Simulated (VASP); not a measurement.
# Si7Ge (P1) in VASP: single point with PBEsol

Aim: the single point of Si7Ge with PBEsol.

All numbers are computed with VASP 6.6.1; they aren't measurements. Logs are shortened: lines on timing, memory, paths and dates and some standing lists are left out, and cuts for length are marked.

### 1 The cell of the first run

The typed cell holds 8 atoms: a = 5.731 Å, b = 5.729 Å, c = 5.648 Å, α = 91.62°, β = 86.74°, γ = 85.36°.

### 2 Single point, PBEsol (atoms moved at random and the cell strained at random)

INCAR

```
SYSTEM = Si7Ge
  PREC = Accurate
  ENCUT = 520
  EDIFF = 1E-7
  ISMEAR = 0
  SIGMA = 0.03
  LREAL = .FALSE.
  LASPH = .TRUE.
  NELM = 60
  ALGO = Normal
  ISIF = 2
  LWAVE = .FALSE.
  LCHARG = .FALSE.
  GGA = PS
  NBANDS = 31
```

KPOINTS

```
regular mesh
0
G
  6 6 6
  0 0 0
```

POSCAR

```
Si7Ge
1.0
    5.7238582887      0.2332831899      0.1637164121
    0.2332831899      5.7235105011     -0.0836445788
    0.1637164121     -0.0836445788      5.6445532123
Si Ge
7 1
Direct
    0.2404387673      0.2403488783      0.2444290271
   -0.0033995811      0.4966805973      0.4933429342
    0.4924328240      0.5007831619      0.0033196730
    0.5058476353     -0.0065062172      0.5172039494
    0.7443124450      0.2545438433      0.7561169442
    0.7512197248      0.7572960311      0.2564090647
    0.2574170555      0.7486607119      0.7368277384
    0.0117311293      0.0081929934     -0.0076493310
```

Potentials or basis: VASP PAW PBE potentials, release 64 (Si, Ge_d).

On the command line:

```bash
> cat potpaw_PBE.64/Si/POTCAR potpaw_PBE.64/Ge_d/POTCAR > POTCAR
> mpirun -np 1 vasp_std > vasp.out
```

OUTCAR:

```text
SYSTEM = Si7Ge
   PREC = Accurate
   ENCUT = 520
   EDIFF = 1E-7
   ISMEAR = 0
   LREAL = .FALSE.
   LASPH = .TRUE.
   NELM = 60
   ISIF = 2
   GGA = PS

 ion  position               nearest neighbor table
   1  0.240  0.240  0.244-   2 2.33   8 2.43   3 2.53   4 2.59
   2  0.997  0.497  0.493-   1 2.33   6 2.45   5 2.53   7 2.58
   3  0.492  0.501  0.003-   5 2.31   7 2.48   1 2.53   6 2.62
   4  0.506  0.993  0.517-   6 2.31   7 2.40   5 2.52   1 2.59
   5  0.744  0.255  0.756-   3 2.31   8 2.47   4 2.52   2 2.53
   6  0.751  0.757  0.256-   4 2.31   2 2.45   8 2.59   3 2.62
   7  0.257  0.749  0.737-   8 2.36   4 2.40   3 2.48   2 2.58
   8  0.012  0.008  0.992-   7 2.36   1 2.43   5 2.47   6 2.59

  LATTYP: Found a triclinic cell.
 ALAT       =     5.7288733551
 B/A-ratio  =     1.4238775156
 C/A-ratio  =     1.6256651086
 COS(alpha) =     0.0014493539
 COS(beta)  =     0.5482316092
 COS(gamma) =     0.7218379328

  Lattice vectors:

 A1 = (   0.2332831899,   5.7235105011,  -0.0836445788)
 A2 = (   0.0695667778,   5.8071550799,  -5.7281977911)
 A3 = (  -5.3268586867,   5.4065827324,   5.3971922214)

Analysis of symmetry for initial positions (statically):
=====================================================================
 Subroutine PRICEL returns:
 Original cell was already a primitive cell.

 Routine SETGRP: Setting up the symmetry group for a
 triclinic supercell.

 Subroutine GETGRP returns: Found  1 space group operations
 (whereof  1 operations were pure point group operations)
 out of a pool of  2 trial point group operations.

The static configuration has the point symmetry C_1 .

Analysis of symmetry for dynamics (positions and initial velocities):
=====================================================================
 Subroutine PRICEL returns:
 Original cell was already a primitive cell.

 Routine SETGRP: Setting up the symmetry group for a
 triclinic supercell.

 Subroutine GETGRP returns: Found  1 space group operations
 (whereof  1 operations were pure point group operations)
 out of a pool of  2 trial point group operations.

The dynamic configuration has the point symmetry C_1 .

 Subroutine INISYM returns: Found  1 space group operations
 (whereof  1 operations are pure point group operations),
 and found     1 'primitive' translations

----------------------------------------------------------------------------------------

                                     Primitive cell

  volume of cell :     184.4117

  direct lattice vectors                    reciprocal lattice vectors
     5.723858289  0.233283190  0.163716412     0.175149735 -0.007214690 -0.005187010
     0.233283190  5.723510501 -0.083644579    -0.007214690  0.175052976  0.002803303
     0.163716412 -0.083644579  5.644553212    -0.005187010  0.002803303  0.177353927

  length of vectors
     5.730949120  5.728873355  5.647546409     0.175374989  0.175224013  0.177451906

  position of ions in fractional coordinates (direct lattice)
     0.240438767  0.240348878  0.244429027
     0.996600419  0.496680597  0.493342934
     0.492432824  0.500783162  0.003319673
     0.505847635  0.993493783  0.517203949
     0.744312445  0.254543843  0.756116944
     0.751219725  0.757296031  0.256409065
     0.257417055  0.748660712  0.736827738
     0.011731129  0.008192993  0.992350669

  ion indices of the primitive-cell ions
   primitive index   ion index
                 1           1
                 2           2
                 3           3
                 4           4
                 5           5
                 6           6
                 7           7
                 8           8

----------------------------------------------------------------------------------------

 KPOINTS: regular mesh

Automatic generation of k-mesh.
 Grid dimensions read from file:
 generate k-points for:    6    6    6

 Generating k-lattice:

  Cartesian coordinates                     Fractional coordinates (reciprocal lattice)
     0.029191623 -0.001202448 -0.000864502     0.166666667 -0.000000000  0.000000000
    -0.001202448  0.029175496  0.000467217    -0.000000000  0.166666667  0.000000000
    -0.000864502  0.000467217  0.029558988     0.000000000 -0.000000000  0.166666667

  Length of vectors
     0.029229165  0.029204002  0.029575318

  Shift w.r.t. Gamma in fractional coordinates (k-lattice)
     0.000000000  0.000000000  0.000000000

 Subroutine IBZKPT returns following result:
 ===========================================

 Found    112 irreducible k-points:

 Following reciprocal coordinates:
            Coordinates               Weight
  0.000000  0.000000  0.000000      1.000000
  0.166667 -0.000000  0.000000      2.000000
  0.333333 -0.000000  0.000000      2.000000
  0.500000 -0.000000  0.000000      1.000000
  0.000000  0.166667  0.000000      2.000000
  0.166667  0.166667 -0.000000      2.000000
[... 16 lines left out ...]
  0.333333 -0.000000  0.166667      2.000000
  0.500000  0.000000  0.166667      2.000000
 [... further k-points ...]
   k-points           NKPTS =    112   k-points in BZ     NKDIM =    112   number of bands    NBANDS=     31
   number of dos      NEDOS =    301   number of ions     NIONS =      8
   total plane-waves  NPLWV =  96768
   dimension x,y,z NGX =    48 NGY =   48 NGZ =   42
   dimension x,y,z NGXF=    96 NGYF=   96 NGZF=   84
   ions per type =               7   1
   NGX,Y,Z   is equivalent  to a cutoff of  13.92, 13.93, 12.36 a.u.
   NGXF,Y,Z  is equivalent  to a cutoff of  27.85, 27.86, 24.73 a.u.
 SYSTEM =  Si7Ge
   PREC   = accura    normal or accurate (medium, high low for compatibility)
   ISTART =      0    job   : 0-new  1-cont  2-samecut
   ICHARG =      2    charge: 1-file 2-atom 10-const
   ISPIN  =      1    spin polarized calculation?
   LNONCOLLINEAR =      F non collinear calculations
   LSORBIT =      F    spin-orbit coupling
   LASPH  =      T    aspherical Exc in radial PAW
   ENCUT  =  520.0 eV  38.22 Ry    6.18 a.u.  10.66 10.65 10.50*2*pi/ulx,y,z
   NELM   =     60;   NELMIN=  2; NELMDL= -5     # of ELM steps
   EDIFF  = 0.1E-06   stopping-criterion for ELM
   LREAL  =      F    real-space projection
   EDIFFG = 0.1E-05   stopping-criterion for IOM
   NSW    =      0    number of steps for IOM
   IBRION =     -1    ionic relax: 0-MD 1-quasi-New 2-CG
   NFREE  =      0    steps in history (QN), initial steepest desc. (CG)
   ISIF   =      2    stress and relaxation
   ISYM   =      2    0-nonsym 1-usesym 2-fastsym
   POTIM  = 0.5000    time-step for ionic-motion
   TEBEG  =    0.0;   TEEND  =   0.0 temperature during run
   PSTRESS=    0.0 pullay stress
   NELECT =      42.0000    total number of electrons
   NUPDOWN=      -1.0000    fix difference up-down
   EMIN   =  10.00;   EMAX   =-10.00  energy-range for DOS
   EFERMI =   0.00;   METHOD = LEGACY
   ISMEAR =     0;   SIGMA  =   0.03  broadening in eV -4-tet -1-fermi 0-gaus
   EFERMI_NEDOS =   21; number of points for ismear=-14 and -15
   IALGO  =     38    algorithm
   IMIX   =      4    mixing-type and parameters
     AMIX     =   0.40;   BMIX     =  1.00
     AMIX_MAG =   1.60;   BMIX_MAG =  1.00
  volume/ion in A,a.u.               =      23.05       155.56
  Fermi-wavevector in a.u.,A,eV,Ry     =   0.999758  1.889270 13.599254  0.999517
  Thomas-Fermi vector in A             =   2.132070
   LORBIT       =      0    0 simple, 1 ext, 2 COOP (PROOUT), +10 PAW based schemes
   GGA     = PS    functional components
   LHFCALC =     F    Hartree Fock is set to
   AEXX    =    0.0000 exact exchange contribution
   IVDW    =     0    specifies the selected vdW correction
   LEPSILON=     F    determine dielectric tensor
   LRPA    =     F    only Hartree local field effects (RPA)
 non-spin polarized calculation
 Gauss-broadening in eV      SIGMA  =   0.03
  energy-cutoff  :      520.00
  volume of cell :      184.41
 maximum number of plane-waves:      4990
 NGX is ok and might be reduce to    48

 number of electron      42.0000002 magnetization

 Free energy of the ion-electron system (eV)
  ---------------------------------------------------
  ext. energy  EPLUGINS =         0.00000000
  ---------------------------------------------------
  free energy    TOTEN  =       -43.82290368 eV

  energy without entropy =      -43.82276215  energy(sigma->0) =      -43.82283292

 E-fermi :   4.6359     XC(G=0):  -9.1505

 val. band max:        4.6263469303   @ k =   0.0000   0.0000   0.0000
 cond. band min:       4.6455033055   @ k =   0.5000   0.5000   0.5000
 fundamental gap:      0.0191563752
 Fermi energy:         4.6359251178

 k-point     1 :       0.0000    0.0000    0.0000
  band No.  band energies     occupation
      1     -19.6799      2.00000
      2     -19.6771      2.00000
      3     -19.6710      2.00000
      4     -19.6535      2.00000
      5     -19.6513      2.00000
      6      -6.8708      2.00000
[... 23 lines left out ...]
     30       6.7729      0.00000
     31       8.1643      0.00000

 k-point     2 :       0.1667   -0.0000    0.0000
  band No.  band energies     occupation
      1     -19.6799      2.00000
      2     -19.6771      2.00000
      3     -19.6711      2.00000
      4     -19.6535      2.00000
      5     -19.6513      2.00000
      6      -6.7651      2.00000
[... 23 lines left out ...]
     30       7.3090      0.00000
     31       8.3803      0.00000

 k-point     3 :       0.3333   -0.0000    0.0000
  band No.  band energies     occupation
      1     -19.6799      2.00000
      2     -19.6771      2.00000
      3     -19.6711      2.00000
      4     -19.6535      2.00000
      5     -19.6513      2.00000
      6      -6.4540      2.00000
[... 23 lines left out ...]
     30       8.4514      0.00000
     31       9.0474      0.00000

 k-point     4 :       0.5000   -0.0000    0.0000
  band No.  band energies     occupation
      1     -19.6799      2.00000
      2     -19.6771      2.00000
      3     -19.6711      2.00000
      4     -19.6535      2.00000
      5     -19.6513      2.00000
      6      -6.0635      2.00000
[... 23 lines left out ...]
     30       8.9977      0.00000
     31       9.2354      0.00000

 k-point     5 :       0.0000    0.1667    0.0000
  band No.  band energies     occupation
      1     -19.6799      2.00000
      2     -19.6771      2.00000
      3     -19.6710      2.00000
      4     -19.6535      2.00000
      5     -19.6513      2.00000
      6      -6.7665      2.00000
[... 23 lines left out ...]
     30       7.3021      0.00000
     31       8.3523      0.00000
[... 542 lines left out ...]
     30       7.1457      0.00000
     31       8.3383      0.00000

 k-point    22 :       0.1667   -0.0000    0.1667
  band No.  band energies     occupation
      1     -19.6799      2.00000
      2     -19.6771      2.00000
      3     -19.6711      2.00000
      4     -19.6535      2.00000
      5     -19.6513      2.00000
      6      -6.6766      2.00000
[... 23 lines left out ...]
     30       7.9291      0.00000
     31       8.3096      0.00000

 k-point    23 :       0.3333   -0.0000    0.1667
  band No.  band energies     occupation
      1     -19.6799      2.00000
      2     -19.6771      2.00000
      3     -19.6711      2.00000
      4     -19.6535      2.00000
      5     -19.6512      2.00000
      6      -6.3866      2.00000
[... 23 lines left out ...]
     30       8.5894      0.00000
     31       8.9437      0.00000

 k-point    24 :       0.5000    0.0000    0.1667
  band No.  band energies     occupation
      1     -19.6799      2.00000
      2     -19.6771      2.00000
      3     -19.6711      2.00000
      4     -19.6535      2.00000
      5     -19.6512      2.00000
      6      -5.9809      2.00000
[... 23 lines left out ...]
     30       8.8277      0.00000
     31       9.0606      0.00000

 [... further k-points ...]

------------------------ aborting loop because EDIFF is reached ----------------------------------------

  FORCE on cell =-STRESS in cart. coord.  units (eV):
  Direction    XX          YY          ZZ          XY          YZ          ZX
  --------------------------------------------------------------------------------------
  -------------------------------------------------------------------------------------
  Total       -8.9460888     -9.0125905     -7.9234349     -6.3823420      3.5101134     -5.0243801
  in kB      -77.7240244    -78.3017937    -68.8391612    -55.4500760     30.4960243    -43.6520413
  external PRESSURE =     -74.9549931 kB  Pullay stress =       0.0000000 kB

 VOLUME and BASIS-vectors are now :
 -----------------------------------------------------------------------------
  energy-cutoff  :      520.00
  volume of cell :      184.41
      direct lattice vectors                 reciprocal lattice vectors
     5.723858289  0.233283190  0.163716412     0.175149735 -0.007214690 -0.005187010
     0.233283190  5.723510501 -0.083644579    -0.007214690  0.175052976  0.002803303
     0.163716412 -0.083644579  5.644553212    -0.005187010  0.002803303  0.177353927

 POSITION                                       TOTAL-FORCE (eV/Angst)
 -----------------------------------------------------------------------------------
      1.47232      1.41128      1.39895         1.224740      0.122754      0.274582
      5.90104      3.03398      2.90632        -0.316852      0.421172      0.560194
      2.93598      2.98084      0.05747        -0.269640      0.514841      0.601486
      3.21184      5.76102      2.91910        -0.487280      0.960438     -0.341852
      4.44351      1.56727      4.36851         0.440140     -0.175635     -0.677765
      4.51852      4.48819      1.50696         0.315066     -0.681365     -0.805068
      1.76870      4.28339      4.13859         0.031716     -0.908416     -0.021831
      0.23152     -0.03338      5.60261        -0.937890     -0.253788      0.410254
 -----------------------------------------------------------------------------------
    total drift:                                0.000456     -0.000296      0.001075

  FREE ENERGIE OF THE ION-ELECTRON SYSTEM (eV)
  ---------------------------------------------------
  free  energy   TOTEN  =       -43.8229036824 eV

  energy  without entropy=      -43.8227621510  energy(sigma->0) =      -43.82283292
```

Wall time 11 min (1 thread of Intel Xeon Platinum 8259CL at 2.50GHz (Skylake/Cascade Lake), shared host); peak memory 0.63 GiB.

Results:

| Item | Value |
| --- | --- |
| Free energy | -43.8229 eV |
| Pressure | -7.5 GPa |
| Largest force | 1.261 eV/Å |
| Band gap on the k mesh | 0.02 eV (least direct gap 0.14 eV) |

Forces on the atoms (eV/Å):
```
Si   1.225  0.123  0.275
Si  -0.317  0.421  0.560
Si  -0.270  0.515  0.601
Si  -0.487  0.960 -0.342
Si   0.440 -0.176 -0.678
Si   0.315 -0.681 -0.805
Si   0.032 -0.908 -0.022
Ge  -0.938 -0.254  0.410
```

Stress tensor (GPa, compression positive):
```
-7.77 -5.55 -4.37
-5.55 -7.83  3.05
-4.37  3.05 -6.88
```

Caveat: the cell differs from its parent crystal (atoms moved at random and the cell strained at random); the cell stands under tension; the PAW data sets were made with another functional, which shifts forces and pressure a little. A k mesh can miss the band edges.
